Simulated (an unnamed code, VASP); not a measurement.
One calculation of Au, two programs

```
Au
1.0
     1.44527   -2.57993    0.00000
     1.44527    2.57993    0.00000
     0.00000    0.00000    4.80068
Au
2
Direct
  0.66386 0.33614 0.25000
  0.33614 0.66386 0.75000
```

Change from the starting cell: strain +0.0250 x Voigt [1, 1, 0, 0, 0, 0], atoms carried along.

Alike in both runs: task single point; functional PBEsol; k mesh 24 × 24 × 12; occupations gaussian, width 0.15 eV; no spin polarisation.

|  | VASP | unnamed code |
| --- | --- | --- |
| version | VASP 6.6.1 | unnamed code |
| potentials or method | VASP PAW PBE potentials, release 64 (Au) | scalar-relativistic, plane waves, PAW |
| plane-wave cutoff (eV) | 520 | 420 |
| valence electrons in the cell | 22 | 38 |

The unnamed code gave:

```
gap on the k mesh at the Fermi level (eV)                     : none
pressure (GPa)                                                : -7.4
traceless stress, the component that is largest in VASP (GPa) : 1.20
```

Q: What did VASP give for the same quantities?

A: gap on the k mesh at the Fermi level (eV): none; pressure (GPa): -7.6; traceless stress, the component that is largest in VASP (GPa): 1.19.

VASP's potentials were made for PBE, not for PBEsol. A gap of «none» marks a metal or a gap that the smearing closes. With one functional, cell and mesh, what is left measures potentials, basis and numerics. VASP's potentials hold 22 valence electrons a cell and the unnamed code's 38, so a difference there can come from the potentials and not from the codes.

Spin-orbit coupling is off throughout.

Time and hardware:

- unnamed code: 20 s of wall time on 1 thread of an Intel Xeon 6975P-C (Granite Rapids), started by `dft run input.yaml --threads 1 --pin off --max-ram 2560MiB --backend cpu --events-out ev --progress --plain --runs-dir out`.

Each run was timed once on a shared host, so it is rough. A time includes anything else that the run computed. The unnamed code was a development build. These times show the scale of the cost.
